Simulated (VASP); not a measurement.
# TaSi3 (Fm-3m) in VASP: notebook

TaSi3 is run at these levels: PBE; tasks: single point, relaxation of cell and atoms.

Program: VASP 6.6.1. These are calculated values, not measurements. Logs are shortened: lines on timing, memory, paths and dates and some standing lists are left out, and cuts for length are marked.

**1. The cell of the first run**

Symmetry: Fm-3m, No. 225, cubic system. The conventional cell has a = 6.286 Å, b = 6.286 Å, c = 6.286 Å, α = 90.00°, β = 90.00°, γ = 90.00°. Ta (site symmetry m-3m) has 14 Si at 2.72 to 3.14 Å within 3.6 Å. Within 3.6 Å of Si (site symmetry m-3m) lie 8 Si at 2.72 Å and 6 Ta at 3.14 Å. Within 3.6 Å of Si (site symmetry -43m) lie 4 Ta at 2.72 Å and 10 Si at 2.72 to 3.14 Å.

**2. Single point, PBE**

The input, INCAR:

```
SYSTEM = TaSi3
  PREC = Accurate
  ENCUT = 500
  EDIFF = 1E-6
  ISMEAR = 0
  SIGMA = 0.1
  LREAL = .FALSE.
  LASPH = .TRUE.
  NELM = 120
  ALGO = Normal
  ISIF = 2
  LWAVE = .FALSE.
  LCHARG = .FALSE.
  GGA = PE
  NBANDS = 20
  GGA_COMPAT = .FALSE.
```

The input, KPOINTS:

```
regular mesh
0
G
  4 4 4
  0 0 0
```

The input, POSCAR:

```
TaSi3
1.0
    0.0000000000      3.1429738197      3.1429738197
    3.1429738197      0.0000000000      3.1429738197
    3.1429738197      3.1429738197      0.0000000000
Ta Si
1 3
Direct
    0.0000000000      0.0000000000      0.0000000000
    0.5000000000      0.5000000000      0.5000000000
    0.2500000000      0.2500000000      0.2500000000
    0.7500000000      0.7500000000      0.7500000000
```

Potentials or basis: VASP PAW PBE potentials, release 64 (Ta_pv, Si).

Command:

```bash
$ cat potpaw_PBE.64/Ta_pv/POTCAR potpaw_PBE.64/Si/POTCAR > POTCAR
$ mpirun -np 1 vasp_std > vasp.out
```

OUTCAR:

```text
SYSTEM = TaSi3
   PREC = Accurate
   ENCUT = 500
   EDIFF = 1E-6
   ISMEAR = 0
   LREAL = .FALSE.
   LASPH = .TRUE.
   NELM = 120
   ISIF = 2
   GGA = PE

 ion  position               nearest neighbor table
   1  0.000  0.000  0.000-   4 2.72   4 2.72   4 2.72   3 2.72   4 2.72   3 2.72   3 2.72   3 2.72
                             2 3.14   2 3.14   2 3.14   2 3.14   2 3.14   2 3.14
   2  0.500  0.500  0.500-   3 2.72   3 2.72   3 2.72   3 2.72   4 2.72   4 2.72   4 2.72   4 2.72
                             1 3.14   1 3.14   1 3.14   1 3.14   1 3.14   1 3.14
   3  0.250  0.250  0.250-   1 2.72   1 2.72   1 2.72   1 2.72   2 2.72   2 2.72   2 2.72   2 2.72
                             4 3.14   4 3.14   4 3.14   4 3.14   4 3.14   4 3.14
   4  0.750  0.750  0.750-   2 2.72   2 2.72   2 2.72   1 2.72   2 2.72   1 2.72   1 2.72   1 2.72
                             3 3.14   3 3.14   3 3.14   3 3.14   3 3.14   3 3.14

  LATTYP: Found a face centered cubic cell.
 ALAT       =     6.2859476394

  Lattice vectors:

 A1 = (   0.0000000000,   3.1429738197,   3.1429738197)
 A2 = (   3.1429738197,   0.0000000000,   3.1429738197)
 A3 = (   3.1429738197,   3.1429738197,   0.0000000000)

Analysis of symmetry for initial positions (statically):
=====================================================================
 Subroutine PRICEL returns:
 Original cell was already a primitive cell.

 Routine SETGRP: Setting up the symmetry group for a
 face centered cubic supercell.

 Subroutine GETGRP returns: Found 48 space group operations
 (whereof 48 operations were pure point group operations)
 out of a pool of 48 trial point group operations.

The static configuration has the point symmetry O_h .

Analysis of symmetry for dynamics (positions and initial velocities):
=====================================================================
 Subroutine PRICEL returns:
 Original cell was already a primitive cell.

 Routine SETGRP: Setting up the symmetry group for a
 face centered cubic supercell.

 Subroutine GETGRP returns: Found 48 space group operations
 (whereof 48 operations were pure point group operations)
 out of a pool of 48 trial point group operations.

The dynamic configuration has the point symmetry O_h .

 Subroutine INISYM returns: Found 48 space group operations
 (whereof 48 operations are pure point group operations),
 and found     1 'primitive' translations

----------------------------------------------------------------------------------------

                                     Primitive cell

[... 77 lines left out ...]
   EDIFF  = 0.1E-05   stopping-criterion for ELM
   LREAL  =      F    real-space projection
   EDIFFG = 0.1E-04   stopping-criterion for IOM
   NSW    =      0    number of steps for IOM
   IBRION =     -1    ionic relax: 0-MD 1-quasi-New 2-CG
   NFREE  =      0    steps in history (QN), initial steepest desc. (CG)
   ISIF   =      2    stress and relaxation
   ISYM   =      2    0-nonsym 1-usesym 2-fastsym
   POTIM  = 0.5000    time-step for ionic-motion
   TEBEG  =    0.0;   TEEND  =   0.0 temperature during run
   PSTRESS=    0.0 pullay stress
   NELECT =      23.0000    total number of electrons
   NUPDOWN=      -1.0000    fix difference up-down
   EMIN   =  10.00;   EMAX   =-10.00  energy-range for DOS
   EFERMI =   0.00;   METHOD = LEGACY
   ISMEAR =     0;   SIGMA  =   0.10  broadening in eV -4-tet -1-fermi 0-gaus
   EFERMI_NEDOS =   21; number of points for ismear=-14 and -15
   IALGO  =     38    algorithm
   IMIX   =      4    mixing-type and parameters
     AMIX     =   0.40;   BMIX     =  1.00
     AMIX_MAG =   1.60;   BMIX_MAG =  1.00
  volume/ion in A,a.u.               =      15.52       104.76
  Fermi-wavevector in a.u.,A,eV,Ry     =   1.175709  2.221769 18.807235  1.382293
  Thomas-Fermi vector in A             =   2.312086
   LORBIT       =      0    0 simple, 1 ext, 2 COOP (PROOUT), +10 PAW based schemes
   GGA     = PE    functional components
   LHFCALC =     F    Hartree Fock is set to
   AEXX    =    0.0000 exact exchange contribution
   IVDW    =     0    specifies the selected vdW correction
   LEPSILON=     F    determine dielectric tensor
   LRPA    =     F    only Hartree local field effects (RPA)
 non-spin polarized calculation
 Gauss-broadening in eV      SIGMA  =   0.10
  energy-cutoff  :      500.00
  volume of cell :       62.09
 maximum number of plane-waves:      1604
   NGX = 17   NGY = 17   NGZ = 17

 number of electron      22.9999995 magnetization

 Free energy of the ion-electron system (eV)
  ---------------------------------------------------
  ext. energy  EPLUGINS =         0.00000000
  ---------------------------------------------------
  free energy    TOTEN  =       -26.08690007 eV

  energy without entropy =      -26.04130408  energy(sigma->0) =      -26.06410207

 E-fermi :   8.6973     XC(G=0): -11.5529

 val. band max:        8.6713131607   @ k =   0.2500   0.0000   0.0000
 cond. band min:       8.7046425488   @ k =   0.5000   0.2500   0.0000
 fundamental gap:      0.0333293881
 Fermi energy:         8.6972571803

 k-point     1 :       0.0000    0.0000    0.0000
  band No.  band energies     occupation
      1     -25.6957      2.00000
      2     -25.6957      2.00000
      3     -25.6957      2.00000
      4      -4.3138      2.00000
      5       4.3667      2.00000
      6       4.3667      2.00000
[... 173 lines left out ...]
     19      14.7949      0.00000
     20      15.8925      0.00000

------------------------ aborting loop because EDIFF is reached ----------------------------------------

  FORCE on cell =-STRESS in cart. coord.  units (eV):
  Direction    XX          YY          ZZ          XY          YZ          ZX
  --------------------------------------------------------------------------------------
  -------------------------------------------------------------------------------------
  Total       -0.1397141     -0.1397141     -0.1397141     -0.0000000      0.0000000     -0.0000000
  in kB       -3.6049432     -3.6049432     -3.6049432     -0.0000000      0.0000000     -0.0000000
  external PRESSURE =      -3.6049432 kB  Pullay stress =       0.0000000 kB

 VOLUME and BASIS-vectors are now :
 -----------------------------------------------------------------------------
  energy-cutoff  :      500.00
  volume of cell :       62.09
      direct lattice vectors                 reciprocal lattice vectors
     0.000000000  3.142973820  3.142973820    -0.159085003  0.159085003  0.159085003
     3.142973820  0.000000000  3.142973820     0.159085003 -0.159085003  0.159085003
     3.142973820  3.142973820  0.000000000     0.159085003  0.159085003 -0.159085003

 POSITION                                       TOTAL-FORCE (eV/Angst)
 -----------------------------------------------------------------------------------
      0.00000      0.00000      0.00000        -0.000000     -0.000000      0.000000
      3.14297      3.14297      3.14297        -0.000000     -0.000000      0.000000
      1.57149      1.57149      1.57149         0.000000      0.000000      0.000000
      4.71446      4.71446      4.71446        -0.000000     -0.000000     -0.000000
 -----------------------------------------------------------------------------------
    total drift:                                0.000000     -0.000000      0.000000

  FREE ENERGIE OF THE ION-ELECTRON SYSTEM (eV)
  ---------------------------------------------------
  free  energy   TOTEN  =       -26.0869000670 eV

  energy  without entropy=      -26.0413040799  energy(sigma->0) =      -26.06410207
```

stdout:

```text
POSCAR found type information on POSCAR TaSi
 POSCAR found :  2 types and       4 ions
 scaLAPACK will be used
 LDA part: xc-table for (Slater+PW92), standard interpolation
 POSCAR, INCAR and KPOINTS ok, starting setup
 FFT: planning ... GRIDC
 FFT: planning ... GRID_SOFT
 FFT: planning ... GRID
 WAVECAR not read
 entering main loop
```

Wall time 18 s (1 thread of Intel Xeon 8259CL, shared host); peak memory 0.17 GiB.

What came out:

```
Free energy : -26.0869 eV
Pressure    : -0.4 GPa
```

Caveat: the k points lie up to 0.43 Å⁻¹ apart; spin-orbit coupling is left out, which moves the levels of the heavy elements.

**3. Single point, PBE**

This run uses another cell than the first one, of 15.31 Å³/atom, 0.986 times its volume.

The input, INCAR:

```
PREC     = Accurate       # precision mode
ENCUT    = 500            # plane-wave cutoff, eV
EDIFF    = 1E-6           # SCF threshold, eV
ISMEAR   = 0              # smearing method
SIGMA    = 0.1            # smearing width, eV
LREAL    = False          # projectors in reciprocal space
LASPH    = True           # aspherical terms in the spheres
NELM     = 120            # most SCF steps
ALGO     = Normal         # electronic algorithm
ISIF     = 2              # what is computed and relaxed
LWAVE    = False          # write WAVECAR
LCHARG   = False          # write CHGCAR
GGA      = PE             # functional
NBANDS   = 20             # bands
GGA_COMPAT= False
```

The input, KPOINTS:

```
regular mesh
0
Gamma
  6 6 6
```

The input, POSCAR:

```
TaSi3
1.0
    0.0000000000      3.1283226484      3.1283226484
    3.1283226484      0.0000000000      3.1283226484
    3.1283226484      3.1283226484      0.0000000000
Ta Si
1 3
Direct
    0.0000000000      0.0000000000      0.0000000000
    0.5000000000      0.5000000000      0.5000000000
    0.2500000000      0.2500000000      0.2500000000
    0.7500000000      0.7500000000      0.7500000000
```

Potentials or basis: VASP PAW PBE potentials, release 64 (Ta_pv, Si).

Command:

```bash
$ cat potpaw_PBE.64/Ta_pv/POTCAR potpaw_PBE.64/Si/POTCAR > POTCAR
$ mpirun -np 1 vasp_std > vasp.out
```

OUTCAR:

```text
PREC = Accurate
   ENCUT = 500
   EDIFF = 1E-6
   ISMEAR = 0
   LREAL = False
   LASPH = True
   NELM = 120
   ISIF = 2
   GGA = PE

 ion  position               nearest neighbor table
   1  0.000  0.000  0.000-   4 2.71   4 2.71   4 2.71   3 2.71   3 2.71   3 2.71   4 2.71   3 2.71
                             2 3.13   2 3.13   2 3.13   2 3.13   2 3.13   2 3.13
   2  0.500  0.500  0.500-   3 2.71   3 2.71   3 2.71   4 2.71   4 2.71   4 2.71   4 2.71   3 2.71
                             1 3.13   1 3.13   1 3.13   1 3.13   1 3.13   1 3.13
   3  0.250  0.250  0.250-   1 2.71   1 2.71   1 2.71   2 2.71   2 2.71   2 2.71   2 2.71   1 2.71
                             4 3.13   4 3.13   4 3.13   4 3.13   4 3.13   4 3.13
   4  0.750  0.750  0.750-   2 2.71   2 2.71   2 2.71   1 2.71   1 2.71   1 2.71   2 2.71   1 2.71
                             3 3.13   3 3.13   3 3.13   3 3.13   3 3.13   3 3.13

  LATTYP: Found a face centered cubic cell.
 ALAT       =     6.2566452968

  Lattice vectors:

 A1 = (   0.0000000000,   3.1283226484,   3.1283226484)
 A2 = (   3.1283226484,   0.0000000000,   3.1283226484)
 A3 = (   3.1283226484,   3.1283226484,   0.0000000000)

Analysis of symmetry for initial positions (statically):
=====================================================================
[... 171 lines left out ...]
 fundamental gap:      0.0679230018
 Fermi energy:         8.8343865101

 k-point     1 :       0.0000    0.0000    0.0000
  band No.  band energies     occupation
      1     -25.3834      2.00000
      2     -25.3834      2.00000
      3     -25.3834      2.00000
      4      -4.2819      2.00000
      5       4.4774      2.00000
      6       4.4774      2.00000
[... 357 lines left out ...]
     19      15.0965      0.00000
     20      15.6337      0.00000

------------------------ aborting loop because EDIFF is reached ----------------------------------------

  FORCE on cell =-STRESS in cart. coord.  units (eV):
  Direction    XX          YY          ZZ          XY          YZ          ZX
  --------------------------------------------------------------------------------------
  -------------------------------------------------------------------------------------
  Total       -0.0032928     -0.0032928     -0.0032928      0.0000000      0.0000000     -0.0000000
  in kB       -0.0861620     -0.0861620     -0.0861620      0.0000000      0.0000000     -0.0000000
  external PRESSURE =      -0.0861620 kB  Pullay stress =       0.0000000 kB

 VOLUME and BASIS-vectors are now :
 -----------------------------------------------------------------------------
  energy-cutoff  :      500.00
  volume of cell :       61.23
      direct lattice vectors                 reciprocal lattice vectors
     0.000000000  3.128322648  3.128322648    -0.159830061  0.159830061  0.159830061
     3.128322648  0.000000000  3.128322648     0.159830061 -0.159830061  0.159830061
     3.128322648  3.128322648  0.000000000     0.159830061  0.159830061 -0.159830061

 POSITION                                       TOTAL-FORCE (eV/Angst)
 -----------------------------------------------------------------------------------
      0.00000      0.00000      0.00000         0.000000      0.000000     -0.000000
      3.12832      3.12832      3.12832         0.000000      0.000000     -0.000000
      1.56416      1.56416      1.56416        -0.000000     -0.000000     -0.000000
      4.69248      4.69248      4.69248         0.000000      0.000000      0.000000
 -----------------------------------------------------------------------------------
    total drift:                                0.000000     -0.000000      0.000000

  FREE ENERGIE OF THE ION-ELECTRON SYSTEM (eV)
  ---------------------------------------------------
  free  energy   TOTEN  =       -26.2885312487 eV

  energy  without entropy=      -26.2627632554  energy(sigma->0) =      -26.27564725
```

OSZICAR:

```text
N       E                     dE             d eps       ncg     rms          rms(c)
DAV:   1     0.103348485428E+03    0.10335E+03   -0.10371E+04   640   0.982E+02
DAV:   2    -0.229505188364E+02   -0.12630E+03   -0.12290E+03   808   0.245E+02
DAV:   3    -0.271463008225E+02   -0.41958E+01   -0.40995E+01   812   0.370E+01
DAV:   4    -0.271860781760E+02   -0.39777E-01   -0.39745E-01   776   0.393E+00
DAV:   5    -0.271864585135E+02   -0.38034E-03   -0.38032E-03   796   0.418E-01    0.147E+01
DAV:   6    -0.263927508143E+02    0.79371E+00   -0.40991E+00   752   0.100E+01    0.649E+00
DAV:   7    -0.263127914204E+02    0.79959E-01   -0.41214E-01   736   0.299E+00    0.413E+00
DAV:   8    -0.262891694389E+02    0.23622E-01   -0.59081E-02   740   0.150E+00    0.360E-01
DAV:   9    -0.262885182728E+02    0.65117E-03   -0.25462E-03   768   0.273E-01    0.171E-01
DAV:  10    -0.262885298970E+02   -0.11624E-04   -0.29427E-04   768   0.938E-02    0.757E-02
DAV:  11    -0.262885308223E+02   -0.92524E-06   -0.35644E-05   728   0.288E-02    0.137E-02
DAV:  12    -0.262885312487E+02   -0.42642E-06   -0.21924E-06   588   0.826E-03
   1 F= -.26288531E+02 E0= -.26275647E+02  d E =-.257680E-01
```

stdout:

```text
POSCAR found type information on POSCAR TaSi
 POSCAR found :  2 types and       4 ions
 scaLAPACK will be used
 LDA part: xc-table for (Slater+PW92), standard interpolation
 POSCAR, INCAR and KPOINTS ok, starting setup
 FFT: planning ... GRIDC
 FFT: planning ... GRID_SOFT
 FFT: planning ... GRID
 WAVECAR not read
 entering main loop
```

Wall time 27 s (1 thread of Intel Xeon 8259CL, shared host); peak memory 0.18 GiB.

What came out:

```
Free energy : -26.2885 eV
Pressure    : 0.0 GPa
```

Caveat: spin-orbit coupling is left out, which moves the levels of the heavy elements.

(Continued in part 2 of 2.)
